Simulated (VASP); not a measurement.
# In2O3 (Ia-3) in VASP: relaxation of cell and atoms with LDA

Aim: the relaxation of cell and atoms of In2O3 with LDA.

All numbers are computed with VASP 6.6.1; they aren't measurements. Logs are shortened: lines on timing, memory, paths and dates and some standing lists are left out, and cuts for length are marked.

### Step 1. The cell of the first run

The structure is cubic, space group Ia-3 (No. 206). Conventional cell: a = 10.117 Å, b = 10.117 Å, c = 10.117 Å, α = 90.00°, β = 90.00°, γ = 90.00°. In (site symmetry -3) has 6 O at 2.16 Å within 2.9 Å. In (site symmetry 2) has 6 O at 2.13 to 2.25 Å within 2.8 Å. O (site symmetry 1) has 4 In at 2.13 to 2.25 Å and 5 O at 2.80 to 2.91 Å within 3.0 Å.

### Step 2. Relaxation of cell and atoms, LDA

INCAR

```
PREC = Accurate ; ENCUT = 600
EDIFF = 1E-6 ; ISMEAR = 0
SIGMA = 0.01 ; LREAL = Auto
LASPH = True ; NELM = 80
ALGO = Normal ; ISIF = 3
LWAVE = False ; LCHARG = False
IBRION = 2 ; NSW = 80
EDIFFG = -0.005 ; LUSENCCL = False
```

KPOINTS

```
Automatic mesh
0
Gamma
  3 3 3
```

POSCAR

```
In2O3
1.0
   -5.0585000000      5.0585000000      5.0585000000
    5.0585000000     -5.0585000000      5.0585000000
    5.0585000000      5.0585000000     -5.0585000000
In O
16 24
Direct
    0.5000000000      0.5000000000      0.5000000000
    0.5000000000      0.0000000000      0.0000000000
    0.0000000000      0.5000000000      0.0000000000
    0.0000000000      0.0000000000      0.5000000000
    0.2500000000      0.7163000000      0.4663000000
    0.7500000000      0.7837000000      0.0337000000
    0.4663000000      0.2500000000      0.7163000000
    0.0337000000      0.7500000000      0.7837000000
    0.7163000000      0.4663000000      0.2500000000
    0.7837000000      0.0337000000      0.7500000000
    0.7500000000      0.2837000000      0.5337000000
    0.2500000000      0.2163000000      0.9663000000
    0.5337000000      0.7500000000      0.2837000000
    0.9663000000      0.2500000000      0.2163000000
    0.2837000000      0.5337000000      0.7500000000
    0.2163000000      0.9663000000      0.2500000000
    0.5354000000      0.7708000000      0.5470000000
    0.7238000000      0.9884000000      0.9530000000
    0.9646000000      0.5116000000      0.2354000000
    0.7762000000      0.7292000000      0.2646000000
    0.5470000000      0.5354000000      0.7708000000
    0.9530000000      0.7238000000      0.9884000000
    0.2354000000      0.9646000000      0.5116000000
    0.2646000000      0.7762000000      0.7292000000
    0.7708000000      0.5470000000      0.5354000000
    0.9884000000      0.9530000000      0.7238000000
    0.5116000000      0.2354000000      0.9646000000
    0.7292000000      0.2646000000      0.7762000000
    0.4646000000      0.2292000000      0.4530000000
    0.2762000000      0.0116000000      0.0470000000
    0.0354000000      0.4884000000      0.7646000000
    0.2238000000      0.2708000000      0.7354000000
    0.4530000000      0.4646000000      0.2292000000
    0.0470000000      0.2762000000      0.0116000000
    0.7646000000      0.0354000000      0.4884000000
    0.7354000000      0.2238000000      0.2708000000
    0.2292000000      0.4530000000      0.4646000000
    0.0116000000      0.0470000000      0.2762000000
    0.4884000000      0.7646000000      0.0354000000
    0.2708000000      0.7354000000      0.2238000000
```

Potentials or basis: VASP PAW LDA potentials, release 64 (In_d, O).

The run is started by

```sh
$ cat potpaw_LDA.64/In_d/POTCAR potpaw_LDA.64/O/POTCAR > POTCAR
$ mpirun -np 1 vasp_std > vasp.out
```

OUTCAR:

```text
PREC = Accurate
   ENCUT = 600
   EDIFF = 1E-6
   ISMEAR = 0
   LREAL = Auto
   LASPH = True
   NELM = 80
   ISIF = 3
   IBRION = 2
   NSW = 80
   EDIFFG = -0.005

 ion  position               nearest neighbor table
   1  0.500  0.500  0.500-  17 2.16  21 2.16  25 2.16  29 2.16  33 2.16  37 2.16   5 3.34   7 3.34
                             9 3.34  11 3.34  13 3.34  15 3.34   8 3.83  10 3.83   6 3.83  12 3.83
   2  0.500  0.000  0.000-  18 2.16  30 2.16  27 2.16  39 2.16  36 2.16  24 2.16   6 3.34   8 3.34
                             9 3.34  12 3.34  14 3.34  15 3.34  13 3.83   7 3.83  10 3.83  16 3.83
   3  0.000  0.500  0.000-  22 2.16  34 2.16  31 2.16  19 2.16  28 2.16  40 2.16   5 3.34   8 3.34
                            10 3.34  11 3.34  14 3.34  16 3.34  12 3.83   9 3.83  15 3.83   6 3.83
   4  0.000  0.000  0.500-  26 2.16  38 2.16  20 2.16  32 2.16  35 2.16  23 2.16   6 3.34   7 3.34
                            10 3.34  12 3.34  13 3.34  16 3.34   5 3.83   8 3.83  14 3.83  15 3.83
   5  0.250  0.716  0.466-  23 2.13  24 2.13  19 2.19  17 2.19  37 2.25  40 2.25   1 3.34   3 3.34
                            15 3.36  14 3.36  13 3.36  16 3.36   2 3.83   4 3.83   7 3.84   8 3.84
   6  0.750  0.784  0.034-  21 2.13  22 2.13  18 2.19  20 2.19  38 2.25  39 2.25   2 3.34   4 3.34
                            16 3.36  14 3.36  15 3.36  13 3.36   3 3.83   1 3.83   7 3.84   8 3.84
   7  0.466  0.250  0.716-  27 2.13  28 2.13  23 2.19  21 2.19  29 2.25  32 2.25   1 3.34   4 3.34
                            15 3.36  16 3.36  11 3.36  12 3.36   2 3.83   3 3.83   6 3.84   9 3.84
   8  0.034  0.750  0.784-  25 2.13  26 2.13  22 2.19  24 2.19  30 2.25  31 2.25   2 3.34   3 3.34
                            15 3.36  16 3.36  11 3.36  12 3.36   4 3.83   1 3.83   9 3.84  10 3.84
   9  0.716  0.466  0.250-  19 2.13  20 2.13  27 2.19  25 2.19  33 2.25  36 2.25   1 3.34   2 3.34
[... 37 lines left out ...]
  39  0.488  0.765  0.035-  13 2.13   2 2.16  15 2.19   6 2.25
  40  0.271  0.735  0.224-  13 2.13   3 2.16  16 2.19   5 2.25

  LATTYP: Found a body centered cubic cell.
 ALAT       =    10.1170000000

  Lattice vectors:

 A1 = (  -5.0585000000,   5.0585000000,   5.0585000000)
 A2 = (   5.0585000000,  -5.0585000000,   5.0585000000)
 A3 = (   5.0585000000,   5.0585000000,  -5.0585000000)

Analysis of symmetry for initial positions (statically):
=====================================================================
 Subroutine PRICEL returns:
 Original cell was already a primitive cell.

 Routine SETGRP: Setting up the symmetry group for a
 body centered cubic supercell.

 Subroutine GETGRP returns: Found 24 space group operations
 (whereof  6 operations were pure point group operations)
 out of a pool of 48 trial point group operations.

The static configuration has the point symmetry S_6 .
 The point group associated with its full space group is T_h .

Analysis of symmetry for dynamics (positions and initial velocities):
=====================================================================
 Subroutine PRICEL returns:
 Original cell was already a primitive cell.

 Routine SETGRP: Setting up the symmetry group for a
 body centered cubic supercell.

 Subroutine GETGRP returns: Found 24 space group operations
 (whereof  6 operations were pure point group operations)
 out of a pool of 48 trial point group operations.

The dynamic configuration has the point symmetry S_6 .
 The point group associated with its full space group is T_h .

 Subroutine INISYM returns: Found 24 space group operations
 (whereof  6 operations are pure point group operations),
 and found     1 'primitive' translations

----------------------------------------------------------------------------------------

                                     Primitive cell

  volume of cell :     517.7561

  direct lattice vectors                    reciprocal lattice vectors
    -5.058500000  5.058500000  5.058500000     0.000000000  0.098843531  0.098843531
     5.058500000 -5.058500000  5.058500000     0.098843531  0.000000000  0.098843531
     5.058500000  5.058500000 -5.058500000     0.098843531  0.098843531  0.000000000

  length of vectors
     8.761579010  8.761579010  8.761579010     0.139785862  0.139785862  0.139785862

  position of ions in fractional coordinates (direct lattice)
     0.500000000  0.500000000  0.500000000
     0.500000000  0.000000000  0.000000000
     0.000000000  0.500000000  0.000000000
     0.000000000  0.000000000  0.500000000
     0.250000000  0.716300000  0.466300000
     0.750000000  0.783700000  0.033700000
[... 32 lines left out ...]
     0.488400000  0.764600000  0.035400000
     0.270800000  0.735400000  0.223800000

  ion indices of the primitive-cell ions
[... 70 lines left out ...]
  0.000000  0.000000  0.000000      1.000000
  0.333333  0.000000  0.000000     12.000000
  0.333333  0.333333  0.000000      8.000000
 -0.333333  0.333333  0.333333      6.000000
   k-points           NKPTS =      4   k-points in BZ     NKDIM =      4   number of bands    NBANDS=    211
   number of dos      NEDOS =    301   number of ions     NIONS =     40
   total plane-waves  NPLWV = 343000
   dimension x,y,z NGX =    70 NGY =   70 NGZ =   70
   dimension x,y,z NGXF=   140 NGYF=  140 NGZF=  140
   ions per type =              16  24
   NGX,Y,Z   is equivalent  to a cutoff of  13.28, 13.28, 13.28 a.u.
   NGXF,Y,Z  is equivalent  to a cutoff of  26.56, 26.56, 26.56 a.u.
 SYSTEM =  unknown system
   PREC   = accura    normal or accurate (medium, high low for compatibility)
   ISTART =      0    job   : 0-new  1-cont  2-samecut
   ICHARG =      2    charge: 1-file 2-atom 10-const
   ISPIN  =      1    spin polarized calculation?
   LNONCOLLINEAR =      F non collinear calculations
   LSORBIT =      F    spin-orbit coupling
   LASPH  =      T    aspherical Exc in radial PAW
   ENCUT  =  600.0 eV  44.10 Ry    6.64 a.u.  17.50 17.50 17.50*2*pi/ulx,y,z
   NELM   =     80;   NELMIN=  2; NELMDL= -5     # of ELM steps
   EDIFF  = 0.1E-05   stopping-criterion for ELM
   LREAL  =      T    real-space projection
   EDIFFG = -.5E-02   stopping-criterion for IOM
   NSW    =     80    number of steps for IOM
   IBRION =      2    ionic relax: 0-MD 1-quasi-New 2-CG
   NFREE  =      1    steps in history (QN), initial steepest desc. (CG)
   ISIF   =      3    stress and relaxation
   ISYM   =      2    0-nonsym 1-usesym 2-fastsym
   POTIM  = 0.5000    time-step for ionic-motion
   TEBEG  =    0.0;   TEEND  =   0.0 temperature during run
   PSTRESS=    0.0 pullay stress
   NELECT =     352.0000    total number of electrons
   NUPDOWN=      -1.0000    fix difference up-down
   EMIN   =  10.00;   EMAX   =-10.00  energy-range for DOS
   EFERMI =   0.00;   METHOD = LEGACY
   ISMEAR =     0;   SIGMA  =   0.01  broadening in eV -4-tet -1-fermi 0-gaus
   EFERMI_NEDOS =   21; number of points for ismear=-14 and -15
   IALGO  =     38    algorithm
   IMIX   =      4    mixing-type and parameters
     AMIX     =   0.40;   BMIX     =  1.00
     AMIX_MAG =   1.60;   BMIX_MAG =  1.00
  volume/ion in A,a.u.               =      12.94        87.35
  Fermi-wavevector in a.u.,A,eV,Ry     =   1.439508  2.720275 28.193750  2.072182
  Thomas-Fermi vector in A             =   2.558355
   LORBIT       =      0    0 simple, 1 ext, 2 COOP (PROOUT), +10 PAW based schemes
   GGA     = CA    functional components
   LHFCALC =     F    Hartree Fock is set to
   AEXX    =    0.0000 exact exchange contribution
   IVDW    =     0    specifies the selected vdW correction
   LEPSILON=     F    determine dielectric tensor
   LRPA    =     F    only Hartree local field effects (RPA)
 conjugate gradient relaxation of ions
 non-spin polarized calculation
 Gauss-broadening in eV      SIGMA  =   0.01
  energy-cutoff  :      600.00
  volume of cell :      517.76
 maximum number of plane-waves:     17357
 NGX is ok and might be reduce to    70

--------------------------------------- Ionic step        1  -------------------------------------------

 number of electron     352.0000043 magnetization

 Free energy of the ion-electron system (eV)
  ---------------------------------------------------
  ext. energy  EPLUGINS =         0.00000000
  ---------------------------------------------------
  free energy    TOTEN  =      -255.53086474 eV

  energy without entropy =     -255.53086474  energy(sigma->0) =     -255.53086474

------------------------ aborting loop because EDIFF is reached ----------------------------------------

  FORCE on cell =-STRESS in cart. coord.  units (eV):
  Direction    XX          YY          ZZ          XY          YZ          ZX
  --------------------------------------------------------------------------------------
  -------------------------------------------------------------------------------------
  Total       -9.0144228     -9.0144228     -9.0144228      0.0000000      0.0000000     -0.0000000
  in kB      -27.8948001    -27.8948001    -27.8948001      0.0000000      0.0000000     -0.0000000
  external PRESSURE =     -27.8948001 kB  Pullay stress =       0.0000000 kB
[... 203 lines left out ...]
  FREE ENERGIE OF THE ION-ELECTRON SYSTEM (eV)
  ---------------------------------------------------
  free  energy   TOTEN  =      -255.6648451466 eV

  energy  without entropy=     -255.6648451466  energy(sigma->0) =     -255.66484515

[... ionic steps 4 to 9 ...]

--------------------------------------- Ionic step       10  -------------------------------------------

 number of electron     352.0000114 magnetization

------------------------ aborting loop because EDIFF is reached ----------------------------------------
[... 143 lines left out ...]
--------------------------------------- Ionic step       12  -------------------------------------------

 number of electron     352.0000119 magnetization

 Free energy of the ion-electron system (eV)
  ---------------------------------------------------
  ext. energy  EPLUGINS =         0.00000000
  ---------------------------------------------------
  free energy    TOTEN  =      -255.71279580 eV

  energy without entropy =     -255.71279580  energy(sigma->0) =     -255.71279580

 E-fermi :   5.4308     XC(G=0): -11.6290

 val. band max:        5.3837801378   @ k =   0.0000   0.0000   0.0000
 cond. band min:       6.5575651481   @ k =   0.0000   0.0000   0.0000
 fundamental gap:      1.1737850103
 Fermi energy:         5.4307955286

 k-point     1 :       0.0000    0.0000    0.0000
  band No.  band energies     occupation
      1     -12.3202      2.00000
      2     -11.6473      2.00000
      3     -11.6473      2.00000
      4     -11.5708      2.00000
      5     -11.5708      2.00000
      6     -11.5708      2.00000
[... 753 lines left out ...]
    187      11.7417      0.00000
    188      11.9179      0.00000
 [bands above 188 left out]

------------------------ aborting loop because EDIFF is reached ----------------------------------------

  FORCE on cell =-STRESS in cart. coord.  units (eV):
  Direction    XX          YY          ZZ          XY          YZ          ZX
  --------------------------------------------------------------------------------------
  -------------------------------------------------------------------------------------
  Total        0.1770404      0.1770404      0.1770404      0.0000000     -0.0000000     -0.0000000
  in kB        0.5554526      0.5554526      0.5554526      0.0000000     -0.0000000     -0.0000000
  external PRESSURE =       0.5554526 kB  Pullay stress =       0.0000000 kB
[... 55 lines left out ...]
  FREE ENERGIE OF THE ION-ELECTRON SYSTEM (eV)
  ---------------------------------------------------
  free  energy   TOTEN  =      -255.7127958027 eV

  energy  without entropy=     -255.7127958027  energy(sigma->0) =     -255.71279580

 reached required accuracy - stopping structural energy minimisation
```

Wall time 3.8 min (1 × NVIDIA H100 80GB with 1 thread of Intel Xeon 8481C, shared host); peak memory 1.6 GiB.

What came out:

```yaml
Free_energy: -255.7128 eV
Relaxed_volume: 12.77 Å³/atom
Relaxed_cell: a = 8.721 Å, b = 8.721 Å, c = 8.721 Å, α = 109.47°, β = 109.47°, γ = 109.47°
Space_group_after_relaxing_to_0.1_Å: Ia-3 (No. 206)
Energy_gained_by_relaxing: 4.5 meV/atom
Ionic_steps: 12
Pressure_after_relaxing: 0.1 GPa
Band_gap_on_the_k_mesh: 1.17 eV
```

Forces in eV/Å, atoms in the order of the input:
```
In   0.000  0.000  0.000
In   0.000  0.000  0.000
In   0.000  0.000  0.000
In   0.000  0.000  0.000
In  -0.003  0.000  0.000
In   0.003  0.000  0.000
In   0.000 -0.003  0.000
In   0.000  0.003  0.000
In   0.000  0.000 -0.003
In   0.000  0.000  0.003
In   0.003  0.000  0.000
In  -0.003  0.000  0.000
In   0.000  0.003  0.000
In   0.000 -0.003  0.000
In   0.000  0.000  0.003
In   0.000  0.000 -0.003
O    0.001  0.002  0.002
O   -0.001 -0.002  0.002
O    0.001 -0.002 -0.002
O   -0.001  0.002 -0.002
O    0.002  0.001  0.002
O    0.002 -0.001 -0.002
O   -0.002  0.001 -0.002
O   -0.002 -0.001  0.002
O    0.002  0.002  0.001
O   -0.002  0.002 -0.001
O   -0.002 -0.002  0.001
O    0.002 -0.002 -0.001
O   -0.001 -0.002 -0.002
O    0.001  0.002 -0.002
O   -0.001  0.002  0.002
O    0.001 -0.002  0.002
O   -0.002 -0.001 -0.002
O   -0.002  0.001  0.002
O    0.002 -0.001  0.002
O    0.002  0.001 -0.002
O   -0.002 -0.002 -0.001
O    0.002 -0.002  0.001
O    0.002  0.002 -0.001
O   -0.002  0.002  0.001
```

Step by step:
```csv
step,energy change (eV),largest force (eV/Å),pressure (GPa),volume (Å³)
1,0.0000,0.3662,-2.79,517.76
2,-0.0703,0.0740,3.35,501.05
3,-0.1340,0.1972,0.73,507.80
4,-0.1715,0.0789,0.18,509.79
5,-0.1739,0.0818,-0.01,510.43
6,-0.1794,0.0406,0.00,510.65
7,-0.1807,0.0338,-0.01,510.85
8,-0.1807,0.0338,-0.01,510.83
9,-0.1818,0.0095,-0.01,510.85
10,-0.1818,0.0123,-0.02,510.85
11,-0.1819,0.0065,0.02,510.75
12,-0.1819,0.0029,0.06,510.66
```

Final structure:
```
In O
1.0
    -5.03530    5.03530    5.03530
     5.03530   -5.03530    5.03530
     5.03530    5.03530   -5.03530
In O
16 24
Cartesian
  2.5177 2.5177 2.5177
  -2.5177 2.5177 2.5177
  2.5177 -2.5177 2.5177
  2.5177 2.5177 -2.5177
  4.6994 0.0000 2.5177
  0.3359 0.0000 7.5529
  2.5177 4.6994 0.0000
  7.5529 0.3359 0.0000
  0.0000 2.5177 4.6994
  0.0000 7.5529 0.3359
  0.3359 5.0353 2.5177
  4.6994 5.0353 -2.5177
  2.5177 0.3359 5.0353
  -2.5177 4.6994 5.0353
  5.0353 2.5177 0.3359
  5.0353 -2.5177 4.6994
  3.9301 1.5530 3.8440
  6.1405 3.4823 3.8440
  -1.1052 3.4823 6.2266
  1.1052 1.5530 6.2266
  3.8440 3.9301 1.5530
  3.8440 6.1405 3.4823
  6.2266 -1.1052 3.4823
  6.2266 1.1052 1.5530
  1.5530 3.8440 3.9301
  3.4823 3.8440 6.1405
  3.4823 6.2266 -1.1052
  1.5530 6.2266 1.1052
  1.1052 3.4823 1.1913
  -1.1052 1.5530 1.1913
  6.1405 1.5530 -1.1913
  3.9301 3.4823 -1.1912
  1.1913 1.1052 3.4823
  1.1913 -1.1052 1.5530
  -1.1913 6.1405 1.5530
  -1.1912 3.9301 3.4823
  3.4823 1.1913 1.1052
  1.5530 1.1913 -1.1052
  1.5530 -1.1913 6.1405
  3.4823 -1.1912 3.9301
```

Caveat: spin-orbit coupling is left out, which moves the levels of the heavy elements.
